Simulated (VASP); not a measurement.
# H11NO4 in VASP: single point with r2SCAN+D3(BJ)

Aim: the single point of H11NO4 with r2SCAN+D3(BJ).

All numbers are computed with VASP 6.6.1; they aren't measurements. Logs are shortened: lines on timing, memory, paths and dates and some standing lists are left out, and cuts for length are marked.

### Step 1. The cell of the first run

The cell holds a disordered packing, 16 atoms: a = 5.231 Å, b = 5.231 Å, c = 5.231 Å, α = 90.00°, β = 90.00°, γ = 90.00°.

### Step 2. Single point, r2SCAN+D3(BJ)

File POSCAR:

```
H11NO4
1.0
    5.2305400000      0.0000000000      0.0000000000
    0.0000000000      5.2305400000      0.0000000000
    0.0000000000      0.0000000000      5.2305400000
O H N
4 11 1
Direct
    0.1023794866      0.7471121529      0.6949760445
    0.3165447545      0.4935245692      0.1214979715
    0.9712572698      0.1006779415      0.3557376485
    0.6157299246      0.4933716213      0.5702852860
    0.1620482780      0.6868698069      0.8596435550
   -0.0636071993      0.6545213305      0.6790885836
    0.4052162874      0.5410148857      0.2677161440
    0.2028471248      0.3612628906      0.1911466120
    0.9322555606      0.0117578682      0.1995969823
    1.0626053906     -0.0110122473      0.4742722549
    0.7255847389      0.3390280927      0.5413207814
    0.5407663453      0.4935054507      0.7388338489
    0.5611466503      1.1581595782      1.0097810169
    0.7695954911      1.0331820424      0.8268553534
    0.5083987504      0.8692601529      0.8975363920
    0.6514814914      0.9927464468      0.9693263028
```

File INCAR.step1:

```
SYSTEM = H11NO4
  PREC = Accurate
  ENCUT = 580
  ISMEAR = -1
  SIGMA = 0.02
  LREAL = .False.
  LASPH = .True.
  NELM = 120
  NBANDS = 34
  GGA = PE
  ALGO = Normal
  EDIFF = 1E-5
  LWAVE = .True.
  LCHARG = .False.
  GGA_COMPAT = .False.
```

File INCAR.step2:

```
SYSTEM = H11NO4
  PREC = Accurate
  ENCUT = 580
  EDIFF = 1E-6
  ISMEAR = -1
  SIGMA = 0.02
  LREAL = .False.
  LASPH = .True.
  NELM = 120
  ALGO = Normal
  ISIF = 2
  LWAVE = .False.
  LCHARG = .False.
  METAGGA = R2SCAN
  LMIXTAU = .True.
  IVDW = 12
  VDW_S6 = 1.0
  VDW_S8 = 0.78981345
  VDW_A1 = 0.49484001
  VDW_A2 = 5.73083694
  NBANDS = 34
  ISTART = 1
  GGA_COMPAT = .False.
```

File KPOINTS:

```
Automatic mesh
0
Gamma
  1 1 1
  0 0 0
```

Potentials or basis: VASP PAW PBE potentials, release 64 (O, H, N).

Launch:

```sh
> cat potpaw_PBE.64/O/POTCAR potpaw_PBE.64/H/POTCAR potpaw_PBE.64/N/POTCAR > POTCAR
> cp INCAR.step1 INCAR
> mpirun -np 1 vasp_gam > vasp.out
> cp INCAR.step2 INCAR
> mpirun -np 1 vasp_gam > vasp.out
```

OUTCAR:

```text
SYSTEM = H11NO4
   PREC = Accurate
   ENCUT = 580
   EDIFF = 1E-6
   ISMEAR = -1
   LREAL = .False.
   LASPH = .True.
   NELM = 120
   ISIF = 2
   METAGGA = R2SCAN
   IVDW = 12
   ISTART = 1
 IVDW          = 12

 ion  position               nearest neighbor table
   1  0.102  0.747  0.695-   5 0.97   6 1.00
   2  0.317  0.494  0.121-   7 0.93   8 0.98
   3  0.971  0.101  0.356-   9 0.96  10 0.98
   4  0.616  0.493  0.570-  12 0.96  11 1.00
   5  0.162  0.687  0.860-   1 0.97
   6  0.936  0.655  0.679-   1 1.00
   7  0.405  0.541  0.268-   2 0.93
   8  0.203  0.361  0.191-   2 0.98
   9  0.932  0.012  0.200-   3 0.96
  10  0.063  0.989  0.474-   3 0.98
  11  0.726  0.339  0.541-   4 1.00
  12  0.541  0.494  0.739-   4 0.96
  13  0.561  0.158  0.010-  16 1.01
  14  0.770  0.033  0.827-  16 0.99
  15  0.508  0.869  0.898-  16 1.06
  16  0.651  0.993  0.969-  14 0.99  13 1.01  15 1.06

  LATTYP: Found a simple cubic cell.
 ALAT       =     5.2305400000

  Lattice vectors:

 A1 = (   5.2305400000,   0.0000000000,   0.0000000000)
 A2 = (   0.0000000000,   5.2305400000,   0.0000000000)
 A3 = (   0.0000000000,   0.0000000000,   5.2305400000)

Analysis of symmetry for initial positions (statically):
=====================================================================
 Subroutine PRICEL returns:
 Original cell was already a primitive cell.

 Routine SETGRP: Setting up the symmetry group for a
 simple cubic supercell.

 Subroutine GETGRP returns: Found  1 space group operations
 (whereof  1 operations were pure point group operations)
 out of a pool of 48 trial point group operations.

The static configuration has the point symmetry C_1 .

Analysis of symmetry for dynamics (positions and initial velocities):
=====================================================================
 Subroutine PRICEL returns:
 Original cell was already a primitive cell.

 Routine SETGRP: Setting up the symmetry group for a
 simple cubic supercell.

 Subroutine GETGRP returns: Found  1 space group operations
 (whereof  1 operations were pure point group operations)
 out of a pool of 48 trial point group operations.

The dynamic configuration has the point symmetry C_1 .

 Subroutine INISYM returns: Found  1 space group operations
 (whereof  1 operations are pure point group operations),
 and found     1 'primitive' translations
[... 100 lines left out ...]
   LREAL  =      F    real-space projection
   EDIFFG = 0.1E-04   stopping-criterion for IOM
   NSW    =      0    number of steps for IOM
   IBRION =     -1    ionic relax: 0-MD 1-quasi-New 2-CG
   NFREE  =      0    steps in history (QN), initial steepest desc. (CG)
   ISIF   =      2    stress and relaxation
   ISYM   =      2    0-nonsym 1-usesym 2-fastsym
   POTIM  = 0.5000    time-step for ionic-motion
   TEBEG  =    0.0;   TEEND  =   0.0 temperature during run
   PSTRESS=    0.0 pullay stress
   NELECT =      40.0000    total number of electrons
   NUPDOWN=      -1.0000    fix difference up-down
   EMIN   =  10.00;   EMAX   =-10.00  energy-range for DOS
   EFERMI =   0.00;   METHOD = LEGACY
   ISMEAR =    -1;   SIGMA  =   0.02  broadening in eV -4-tet -1-fermi 0-gaus
   EFERMI_NEDOS =   21; number of points for ismear=-14 and -15
   IALGO  =     38    algorithm
   IMIX   =      4    mixing-type and parameters
     AMIX     =   0.40;   BMIX     =  1.00
     AMIX_MAG =   1.60;   BMIX_MAG =  1.00
  volume/ion in A,a.u.               =       8.94        60.36
  Fermi-wavevector in a.u.,A,eV,Ry     =   1.070405  2.022773 15.589117  1.145768
  Thomas-Fermi vector in A             =   2.206114
   LORBIT       =      0    0 simple, 1 ext, 2 COOP (PROOUT), +10 PAW based schemes
   METAGGA = R2SCAN    functional components
   LHFCALC =     F    Hartree Fock is set to
   AEXX    =    0.0000 exact exchange contribution
   IVDW    =    12    specifies the selected vdW correction
   LEPSILON=     F    determine dielectric tensor
   LRPA    =     F    only Hartree local field effects (RPA)
 non-spin polarized calculation
  energy-cutoff  :      580.00
  volume of cell :      143.10
 maximum number of plane-waves:      2277
 NGX is ok and might be reduce to    42

 number of electron      40.0000006 magnetization

 Free energy of the ion-electron system (eV)
  ---------------------------------------------------
  ext. energy  EPLUGINS =         0.00000000
  ---------------------------------------------------
  free energy    TOTEN  =       -83.55667481 eV

  energy without entropy =      -83.55667481  energy(sigma->0) =      -83.55667481

 E-fermi :  -2.7403     XC(G=0):  -7.5101

 val. band max:       -3.2930886873   @ k =   0.0000   0.0000   0.0000
 cond. band min:       1.5999304568   @ k =   0.0000   0.0000   0.0000
 fundamental gap:      4.8930191441
 Fermi energy:        -2.7402782820

 k-point     1 :       0.0000    0.0000    0.0000
  band No.  band energies     occupation
      1     -23.7874      2.00000
      2     -23.3041      2.00000
      3     -23.1318      2.00000
      4     -22.7645      2.00000
      5     -19.0407      2.00000
      6     -10.8002      2.00000
[... 24 lines left out ...]
     31       9.2317      0.00000
     32       9.6248      0.00000
 [bands above 32 left out]

------------------------ aborting loop because EDIFF is reached ----------------------------------------

 Edisp (eV)   -0.29975

 E8    (eV) :    -0.0429

  FORCE on cell =-STRESS in cart. coord.  units (eV):
  Direction    XX          YY          ZZ          XY          YZ          ZX
  --------------------------------------------------------------------------------------
  -------------------------------------------------------------------------------------
  Total      -1.06844    -0.71701     1.96332    -0.25949     0.18017     1.60219
  in kB     -11.96244    -8.02784    21.98175    -2.90528     2.01724    17.93842
  external pressure =        0.66 kB  Pullay stress =        0.00 kB

 VOLUME and BASIS-vectors are now :
 -----------------------------------------------------------------------------
  energy-cutoff  :      580.00
  volume of cell :      143.10
      direct lattice vectors                 reciprocal lattice vectors
     5.230540000  0.000000000  0.000000000     0.191184849  0.000000000  0.000000000
     0.000000000  5.230540000  0.000000000     0.000000000  0.191184849  0.000000000
     0.000000000  0.000000000  5.230540000     0.000000000  0.000000000  0.191184849

 POSITION                                       TOTAL-FORCE (eV/Angst)
 -----------------------------------------------------------------------------------
      0.53550      3.90780      3.63510        -0.996725     -0.698622      0.126721
      1.65570      2.58140      0.63550        -1.514670     -0.986203     -1.919554
      5.08020      0.52660      1.86070         0.721147      1.206959      0.704577
      3.22060      2.58060      2.98290         1.196596     -0.569001     -0.400771
      0.84760      3.59270      4.49640         0.304218     -0.071297      0.381133
      4.89784      3.42350      3.55200         0.660458      0.649475     -0.379128
[... 8 lines left out ...]
      2.65920      4.54670      4.69460         1.361081      1.098426      0.470187
      3.40760      5.19260      5.07010        -1.658798     -1.298674      0.032136
 -----------------------------------------------------------------------------------
    total drift:                               -0.000878     -0.001023      0.000717

  FREE ENERGIE OF THE ION-ELECTRON SYSTEM (eV)
  ---------------------------------------------------
  free  energy   TOTEN  =       -83.8564272106 eV

  energy  without entropy=      -83.8564272106  energy(sigma->0) =      -83.85642721
```

Run time: 71 s. Hardware: 1 thread of Intel Xeon 8481C, shared host; peak memory 0.26 GiB.

What came out:

```
Free energy                : -83.8564 eV
Pressure                   : 0.1 GPa
Largest force              : 2.751 eV/Å
Dispersion energy per atom : -0.019 eV
```

Forces in eV/Å, atoms in the order of the input:
```
O   -0.997 -0.699  0.127
O   -1.515 -0.986 -1.920
O    0.721  1.207  0.705
O    1.197 -0.569 -0.401
H    0.304 -0.071  0.381
H    0.660  0.649 -0.379
H    1.504  0.927  2.110
H   -0.089  0.050 -0.174
H   -0.784 -0.560 -0.167
H   -0.068 -0.191 -0.195
H   -0.829  0.750  0.164
H   -0.109 -0.513  0.085
H   -0.300  0.245  0.280
H    0.603 -0.037 -1.119
H    1.361  1.098  0.470
N   -1.659 -1.299  0.032
```

Levels at points of the mesh, in eV from the Fermi level:
```csv
k point,band 18,band 19,band 20,band 21,band 22,band 23
"(0.00, 0.00, 0.00)",-1.64,-1.37,-0.55,4.34,8.17,8.94
```

Caveat: the k points lie up to 1.20 Å⁻¹ apart, too coarse for converged energies, forces and pressures; the atoms stand as in a frame of molecular dynamics; the PAW data sets were made with another functional, which shifts forces and pressure a little.
